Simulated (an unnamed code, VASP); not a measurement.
**One calculation of CuO, two programs**

```
Cu O
1.0
     2.08323   -2.08708    0.00000
     2.08323    2.08708    0.00000
     0.00000    0.00000    5.15130
Cu O
2 2
Direct
  0.00000 0.50000 0.00000
  0.50000 0.00000 0.50000
  0.50000 0.50000 0.25000
  0.50000 0.50000 0.75000
```

Alike in both runs: functional PBE; k mesh 14 × 14 × 8; occupations gaussian, width 0.1 eV; no spin polarisation.

The unnamed code relaxed the structure, and its values are those at the end. VASP's run is a single point on that final structure, the one shown.

```csv
,VASP,unnamed code
version,VASP 6.6.1,unnamed code
potentials or method,"VASP PAW PBE potentials, release 64 (Cu, O)","scalar-relativistic, plane waves, PAW"
plane-wave cutoff (eV),520,520
valence electrons in the cell,34,50
```

VASP gave:

```
gap on the k mesh at the Fermi level (eV) : none
pressure (GPa)                            : 0.6
```

What did the unnamed code give for the same quantities?

gap on the k mesh at the Fermi level (eV): none; pressure (GPa): 0.0.

A gap of «none» marks a metal or a gap that the smearing closes. With one functional, cell and mesh, what is left measures potentials, basis and numerics. VASP's potentials hold 34 valence electrons a cell and the unnamed code's 50, so a difference there can come from the potentials and not from the codes.

Time and hardware:

- unnamed code: 173 s of wall time on 1 thread of an Arm Neoverse V1, started by `dft run input.yaml --threads 1 --pin off --max-ram 2560MiB --backend cpu --events-out ev --progress --plain --runs-dir out`.

Each run was timed once on a host shared with other jobs, which can slow it. The unnamed code's time covers its whole relaxation, of 7 steps. The unnamed code was a development build.
